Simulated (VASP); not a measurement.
# GaPt16 in VASP: notebook

GaPt16 is run at these levels: PBE; tasks: single point, relaxation of the atoms.

All numbers are computed with VASP 6.6.1; they aren't measurements. Logs are shortened: lines on timing, memory, paths and dates and some standing lists are left out, and cuts for length are marked.

## (1) The cell of the first run

The cell holds a slab with vacuum, 17 atoms: a = 7.840 Å, b = 5.544 Å, c = 16.158 Å, α = 90.00°, β = 90.00°, γ = 90.00°.

## (2) Single point, PBE

Input file INCAR:

```
PREC     = Accurate       # precision mode
ENCUT    = 520            # plane-wave cutoff, eV
EDIFF    = 1E-7           # SCF threshold, eV
ISMEAR   = -1             # smearing method
SIGMA    = 0.1            # smearing width, eV
LREAL    = Auto         
LASPH    = True           # aspherical terms in the spheres
NELM     = 80             # most SCF steps
ALGO     = Normal         # electronic algorithm
ISIF     = 2              # what is computed and relaxed
LWAVE    = False          # write WAVECAR
LCHARG   = False          # write CHGCAR
GGA      = PE             # functional
NBANDS   = 100            # bands
```

Input file KPOINTS:

```
Automatic mesh
0
Gamma
  2 3 1
```

Input file POSCAR:

```
GaPt16
1.0
    7.8400000000      0.0000000000      0.0000000000
    0.0000000000      5.5437170000      0.0000000000
    0.0000000000      0.0000000000     16.1577880000
Pt Ga
16 1
Direct
    0.2500000000      0.2499947238      0.0618896596
    0.7500000000      0.2499947238      0.0618896596
    0.2500000000      0.7500022097      0.0618896596
    0.7500000000      0.7500022097      0.0618896596
    0.0114285714      0.0029583040      0.1382429328
    0.4988520408      0.0069808758      0.1317011957
    0.0005612245      0.4949026078      0.1331803586
    0.4973852041      0.4899239986      0.1257969222
    0.2276658163      0.2821933371      0.2379719303
    0.7595408163      0.2026438218      0.2336087093
    0.2500510204      0.7666877656      0.2372973330
    0.7482015306      0.7350483439      0.2292145435
   -0.0095153061     -0.0129335606      0.3261337505
    0.4831505102      0.0276890036      0.3175001430
   -0.0199872449      0.4933513020      0.3146717855
    0.5066709184      0.5077459762      0.3115030349
    0.2521173469      0.7260291245      0.3910312476
```

Potentials or basis: VASP PAW PBE potentials, release 64 (Pt, Ga_d).

Launch:

```sh
> cat potpaw_PBE.64/Pt/POTCAR potpaw_PBE.64/Ga_d/POTCAR > POTCAR
> mpirun -np 1 vasp_std > vasp.out
```

OUTCAR:

```text
PREC = Accurate
   ENCUT = 520
   EDIFF = 1E-7
   ISMEAR = -1
   LREAL = Auto
   LASPH = True
   NELM = 80
   ISIF = 2
   GGA = PE

 ion  position               nearest neighbor table
   1  0.250  0.250  0.062-   8 2.57   6 2.63   5 2.63   7 2.64   3 2.77   3 2.77   9 2.86
   2  0.750  0.250  0.062-   8 2.60   6 2.64   7 2.65   5 2.76   4 2.77   4 2.77  10 2.79
   3  0.250  0.750  0.062-   8 2.63   5 2.64   6 2.67   7 2.67   1 2.77   1 2.77  11 2.84
   4  0.750  0.750  0.062-   8 2.66   6 2.68   7 2.68  12 2.70   2 2.77   2 2.77   5 2.77
   5  0.011  0.003  0.138-   1 2.63   3 2.64   7 2.73  10 2.74   2 2.76   4 2.77  11 2.79   9 2.80
                             7 2.82  12 2.94  13 3.04
   6  0.499  0.007  0.132-   1 2.63   2 2.64   3 2.67   8 2.68   4 2.68  10 2.84   8 2.87  11 2.91
                            12 2.93  14 3.01   9 3.13
   7  0.001  0.495  0.133-   1 2.64   2 2.65   3 2.67   4 2.68   9 2.73   5 2.73   5 2.82  12 2.85
                            15 2.94  10 2.97  11 2.99
   8  0.497  0.490  0.126-   1 2.57   2 2.60   3 2.63   4 2.66   6 2.68   6 2.87  12 2.92  16 3.00
                             9 3.01  11 3.06  10 3.13
   9  0.228  0.282  0.238-  15 2.58  11 2.69   7 2.73  14 2.77  16 2.79   5 2.80   1 2.86  13 2.86
                            11 2.86   8 3.01   6 3.13
  10  0.760  0.203  0.234-  12 2.59  13 2.63  15 2.70  14 2.73   5 2.74   2 2.79   6 2.84  16 2.89
                            12 2.95   7 2.97   8 3.13
  11  0.250  0.767  0.237-  17 2.49  14 2.67   9 2.69  16 2.75  13 2.77   5 2.79   3 2.84   9 2.86
                            15 2.89   6 2.91   7 2.99   8 3.06
  12  0.748  0.735  0.229-  10 2.59  16 2.63  15 2.65   4 2.70  13 2.83   7 2.85   8 2.92   6 2.93
                             5 2.94  10 2.95  14 3.00
  13  0.990  0.987  0.326-  10 2.63  17 2.72  15 2.74  11 2.77  15 2.81  12 2.83   9 2.86   5 3.04

  14  0.483  0.028  0.318-  11 2.67  16 2.67  10 2.73  17 2.74   9 2.77  16 2.89  12 3.00   6 3.01

  15  0.980  0.493  0.315-   9 2.58  12 2.65  10 2.70  13 2.74  17 2.78  13 2.81  11 2.89   7 2.94

  16  0.507  0.508  0.312-  12 2.63  17 2.66  14 2.67  11 2.75   9 2.79  14 2.89  10 2.89   8 3.00

  17  0.252  0.726  0.391-  11 2.49  16 2.66  13 2.72  14 2.74  15 2.78

  LATTYP: Found a simple orthorhombic cell.
 ALAT       =     5.5437170000
 B/A-ratio  =     1.4142136043
 C/A-ratio  =     2.9146127048

  Lattice vectors:

 A1 = (   0.0000000000,  -5.5437170000,   0.0000000000)
 A2 = (   7.8400000000,   0.0000000000,   0.0000000000)
 A3 = (   0.0000000000,   0.0000000000,  16.1577880000)

Analysis of symmetry for initial positions (statically):
=====================================================================
 Subroutine PRICEL returns:
 Original cell was already a primitive cell.

 Routine SETGRP: Setting up the symmetry group for a
 simple orthorhombic supercell.

 Subroutine GETGRP returns: Found  1 space group operations
 (whereof  1 operations were pure point group operations)
 out of a pool of  8 trial point group operations.

The static configuration has the point symmetry C_1 .

Analysis of symmetry for dynamics (positions and initial velocities):
=====================================================================
 Subroutine PRICEL returns:
 Original cell was already a primitive cell.

 Routine SETGRP: Setting up the symmetry group for a
 simple orthorhombic supercell.

 Subroutine GETGRP returns: Found  1 space group operations
 (whereof  1 operations were pure point group operations)
 out of a pool of  8 trial point group operations.

The dynamic configuration has the point symmetry C_1 .

 Subroutine INISYM returns: Found  1 space group operations
 (whereof  1 operations are pure point group operations),
 and found     1 'primitive' translations

----------------------------------------------------------------------------------------

                                     Primitive cell

  volume of cell :     702.2618

  direct lattice vectors                    reciprocal lattice vectors
     7.840000000  0.000000000  0.000000000     0.127551020  0.000000000  0.000000000
     0.000000000  5.543717000  0.000000000     0.000000000  0.180384388  0.000000000
     0.000000000  0.000000000 16.157788000     0.000000000  0.000000000  0.061889660

  length of vectors
     7.840000000  5.543717000 16.157788000     0.127551020  0.180384388  0.061889660

  position of ions in fractional coordinates (direct lattice)
     0.250000000  0.249994724  0.061889660
     0.750000000  0.249994724  0.061889660
     0.250000000  0.750002210  0.061889660
     0.750000000  0.750002210  0.061889660
     0.011428571  0.002958304  0.138242933
     0.498852041  0.006980876  0.131701196
[... 9 lines left out ...]
     0.506670918  0.507745976  0.311503035
     0.252117347  0.726029125  0.391031248

  ion indices of the primitive-cell ions
   primitive index   ion index
                 1           1
                 2           2
                 3           3
                 4           4
                 5           5
                 6           6
[... 9 lines left out ...]
                16          16
                17          17

----------------------------------------------------------------------------------------

 KPOINTS: Automatic mesh

Automatic generation of k-mesh.
 Grid dimensions read from file:
 generate k-points for:    2    3    1

 Generating k-lattice:

  Cartesian coordinates                     Fractional coordinates (reciprocal lattice)
     0.063775510  0.000000000  0.000000000     0.500000000  0.000000000  0.000000000
     0.000000000  0.060128129  0.000000000     0.000000000  0.333333333  0.000000000
     0.000000000  0.000000000  0.061889660     0.000000000  0.000000000  1.000000000

  Length of vectors
     0.063775510  0.060128129  0.061889660

  Shift w.r.t. Gamma in fractional coordinates (k-lattice)
     0.000000000  0.000000000  0.000000000

 Subroutine IBZKPT returns following result:
 ===========================================

 Found      4 irreducible k-points:

 Following reciprocal coordinates:
            Coordinates               Weight
  0.000000  0.000000  0.000000      1.000000
  0.500000  0.000000  0.000000      1.000000
  0.000000  0.333333  0.000000      2.000000
  0.500000  0.333333  0.000000      2.000000
   k-points           NKPTS =      4   k-points in BZ     NKDIM =      4   number of bands    NBANDS=    100
   number of dos      NEDOS =    301   number of ions     NIONS =     17
   total plane-waves  NPLWV = 302400
   dimension x,y,z NGX =    60 NGY =   42 NGZ =  120
   dimension x,y,z NGXF=   120 NGYF=   84 NGZF=  240
   ions per type =              16   1
   NGX,Y,Z   is equivalent  to a cutoff of  12.72, 12.60, 12.35 a.u.
   NGXF,Y,Z  is equivalent  to a cutoff of  25.45, 25.19, 24.69 a.u.
 SYSTEM =  unknown system
   PREC   = accura    normal or accurate (medium, high low for compatibility)
   ISTART =      0    job   : 0-new  1-cont  2-samecut
   ICHARG =      2    charge: 1-file 2-atom 10-const
   ISPIN  =      1    spin polarized calculation?
   LNONCOLLINEAR =      F non collinear calculations
   LSORBIT =      F    spin-orbit coupling
   LASPH  =      T    aspherical Exc in radial PAW
   ENCUT  =  520.0 eV  38.22 Ry    6.18 a.u.  14.58 10.31 30.04*2*pi/ulx,y,z
   NELM   =     80;   NELMIN=  2; NELMDL= -5     # of ELM steps
   EDIFF  = 0.1E-06   stopping-criterion for ELM
   LREAL  =      T    real-space projection
   EDIFFG = 0.1E-05   stopping-criterion for IOM
   NSW    =      0    number of steps for IOM
   IBRION =     -1    ionic relax: 0-MD 1-quasi-New 2-CG
   NFREE  =      0    steps in history (QN), initial steepest desc. (CG)
   ISIF   =      2    stress and relaxation
   ISYM   =      2    0-nonsym 1-usesym 2-fastsym
   POTIM  = 0.5000    time-step for ionic-motion
   TEBEG  =    0.0;   TEEND  =   0.0 temperature during run
   PSTRESS=    0.0 pullay stress
   NELECT =     173.0000    total number of electrons
   NUPDOWN=      -1.0000    fix difference up-down
   EMIN   =  10.00;   EMAX   =-10.00  energy-range for DOS
   EFERMI =   0.00;   METHOD = LEGACY
   ISMEAR =    -1;   SIGMA  =   0.10  broadening in eV -4-tet -1-fermi 0-gaus
   EFERMI_NEDOS =   21; number of points for ismear=-14 and -15
   IALGO  =     38    algorithm
   IMIX   =      4    mixing-type and parameters
     AMIX     =   0.40;   BMIX     =  1.00
     AMIX_MAG =   1.60;   BMIX_MAG =  1.00
  volume/ion in A,a.u.               =      41.31       278.77
  Fermi-wavevector in a.u.,A,eV,Ry     =   1.026260  1.939349 14.329773  1.053209
  Thomas-Fermi vector in A             =   2.160143
   LORBIT       =      0    0 simple, 1 ext, 2 COOP (PROOUT), +10 PAW based schemes
   GGA     = PE    functional components
   LHFCALC =     F    Hartree Fock is set to
   AEXX    =    0.0000 exact exchange contribution
   IVDW    =     0    specifies the selected vdW correction
   LEPSILON=     F    determine dielectric tensor
   LRPA    =     F    only Hartree local field effects (RPA)
 non-spin polarized calculation
  energy-cutoff  :      520.00
  volume of cell :      702.26
 maximum number of plane-waves:     18950
 NGX is ok and might be reduce to    60

 number of electron     172.9999996 magnetization

 Free energy of the ion-electron system (eV)
  ---------------------------------------------------
  ext. energy  EPLUGINS =         0.00000000
  ---------------------------------------------------
  free energy    TOTEN  =       -92.01264940 eV

  energy without entropy =      -91.14975146  energy(sigma->0) =      -91.58120043

 E-fermi :   0.5878     XC(G=0):  -6.1549

 val. band max:        0.5781725156   @ k =   0.0000   0.0000   0.0000
 cond. band min:       0.6001374152   @ k =   0.0000   0.3333   0.0000
 fundamental gap:      0.0219648996
 Fermi energy:         0.5877740056

 k-point     1 :       0.0000    0.0000    0.0000
  band No.  band energies     occupation
      1     -13.8938      2.00000
      2     -13.8647      2.00000
      3     -13.8425      2.00000
      4     -13.8149      2.00000
      5     -13.7869      2.00000
      6      -8.2062      2.00000
[... 393 lines left out ...]
     97       3.0680      0.00000
     98       3.1740      0.00000
 [bands above 98 left out]

------------------------ aborting loop because EDIFF is reached ----------------------------------------

  FORCE on cell =-STRESS in cart. coord.  units (eV):
  Direction    XX          YY          ZZ          XY          YZ          ZX
  --------------------------------------------------------------------------------------
  -------------------------------------------------------------------------------------
  Total       -4.0613898    -11.0450836      1.3925894     -0.7014494     -0.4841883      0.2650887
  in kB       -9.2658707    -25.1988413      3.1771276     -1.6003240     -1.1046529      0.6047874
  external PRESSURE =     -10.4291948 kB  Pullay stress =       0.0000000 kB

 VOLUME and BASIS-vectors are now :
 -----------------------------------------------------------------------------
  energy-cutoff  :      520.00
  volume of cell :      702.26
      direct lattice vectors                 reciprocal lattice vectors
     7.840000000  0.000000000  0.000000000     0.127551020  0.000000000  0.000000000
     0.000000000  5.543717000  0.000000000     0.000000000  0.180384388  0.000000000
     0.000000000  0.000000000 16.157788000     0.000000000  0.000000000  0.061889660

 POSITION                                       TOTAL-FORCE (eV/Angst)
 -----------------------------------------------------------------------------------
      1.96000      1.38590      1.00000        -0.236360     -0.144243     -0.727254
      5.88000      1.38590      1.00000         0.430449     -0.270257     -0.299884
      1.96000      4.15780      1.00000        -0.016181      0.013439     -0.456594
      5.88000      4.15780      1.00000         0.302124      0.209776     -0.241703
      0.08960      0.01640      2.23370        -0.788860     -0.543828      0.102186
      3.91100      0.03870      2.12800        -0.001083     -0.872155      0.586377
[... 9 lines left out ...]
      3.97230      2.81480      5.03320        -0.603004     -0.009688      0.103109
      1.97660      4.02490      6.31820        -0.029849      0.013001     -0.311805
 -----------------------------------------------------------------------------------
    total drift:                               -0.000172     -0.002575      0.008053

  FREE ENERGIE OF THE ION-ELECTRON SYSTEM (eV)
  ---------------------------------------------------
  free  energy   TOTEN  =       -92.0126494024 eV

  energy  without entropy=      -91.1497514623  energy(sigma->0) =      -91.58120043
```

Run time: 10 min. Hardware: 1 thread of AMD EPYC 9R14 (Zen 4), shared host; peak memory 0.67 GiB.

Results:

- Free energy: -92.0126 eV
- Largest force: 1.963 eV/Å
- Band gap on the k mesh: zero (an odd number of electrons rules out a gap without spin polarisation)

Forces on the atoms (eV/Å):
```
Pt  -0.236 -0.144 -0.727
Pt   0.430 -0.270 -0.300
Pt  -0.016  0.013 -0.457
Pt   0.302  0.210 -0.242
Pt  -0.789 -0.544  0.102
Pt  -0.001 -0.872  0.586
Pt  -0.078  0.583  0.196
Pt   0.186  0.952  0.873
Pt   1.141 -1.207  0.197
Pt  -0.790  1.786  0.197
Pt  -0.338  0.284 -0.887
Pt  -0.130 -0.329  0.274
Pt   0.434 -0.163 -0.211
Pt   0.341 -0.425 -0.184
Pt   0.178  0.123  0.788
Pt  -0.603 -0.010  0.103
Ga  -0.030  0.013 -0.312
```

Levels at points of the mesh, in eV from the Fermi level:
```
           k point  band 81  band 82  band 83  band 84  band 85  band 86  band 87  band 88  band 89  band 90
(0.00, 0.00, 0.00)    -0.12    -0.05    -0.01     0.06     0.10     0.11     0.16     0.20     0.24     0.26
(0.50, 0.00, 0.00)    -0.31    -0.21     0.06     0.11     0.17     0.21     0.24     0.27     0.36     0.41
```

Caveat: the k points lie up to 0.40 Å⁻¹ apart, too coarse for converged energies and pressures of a metal; the atoms stand as in a frame of molecular dynamics; there is no dipole correction, which matters where the two faces differ; spin-orbit coupling is left out, which moves the levels of the heavy elements.

(Continued in part 2 of 2.)

The gap in the log of VASP goes by the Fermi energy; the results here count the filled bands.